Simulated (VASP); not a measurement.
Here is a VASP 6.6.1 calculation.

Contents of INCAR:

```
ALGO     = Normal         # electronic algorithm
EDIFF    = 1E-7           # SCF threshold, eV
ENCUT    = 520            # plane-wave cutoff, eV
GGA      = PE             # functional
ISIF     = 2              # what is computed and relaxed
ISMEAR   = -1             # smearing method
LASPH    = True           # aspherical terms in the spheres
LCHARG   = False          # write CHGCAR
LREAL    = False          # projectors in reciprocal space
LWAVE    = False          # write WAVECAR
NBANDS   = 12             # bands
NELM     = 60             # most SCF steps
PREC     = Accurate       # precision mode
SIGMA    = 0.06122561905347299 # smearing width, eV
```

The input KPOINTS:

```
k-points
0
Gamma
  18 18 18
```

Contents of POSCAR:

```
Mn
1.0
    0.0000000000      1.7282093582      1.7282093582
    1.7282093582      0.0000000000      1.7282093582
    1.7282093582      1.7282093582      0.0000000000
Mn
1
Direct
    0.0000000000      0.0000000000      0.0000000000
```

Potentials or basis: VASP PAW PBE potentials, release 64 (Mn_pv).

Launch:

```console
$ cat potpaw_PBE.64/Mn_pv/POTCAR > POTCAR
$ mpirun -np 1 vasp_std > vasp.out
```

Q: Predict the pressure.

A: 12.1 GPa.

Caveat: the run has no spin polarisation. Spin polarisation is off, so any magnetic state and its effect on volume and gap are missing.

The PBE single point behind this needed 21 s of wall time on one MPI rank of Intel Xeon Platinum 8259CL (Skylake/Cascade Lake). The host was shared with other jobs.
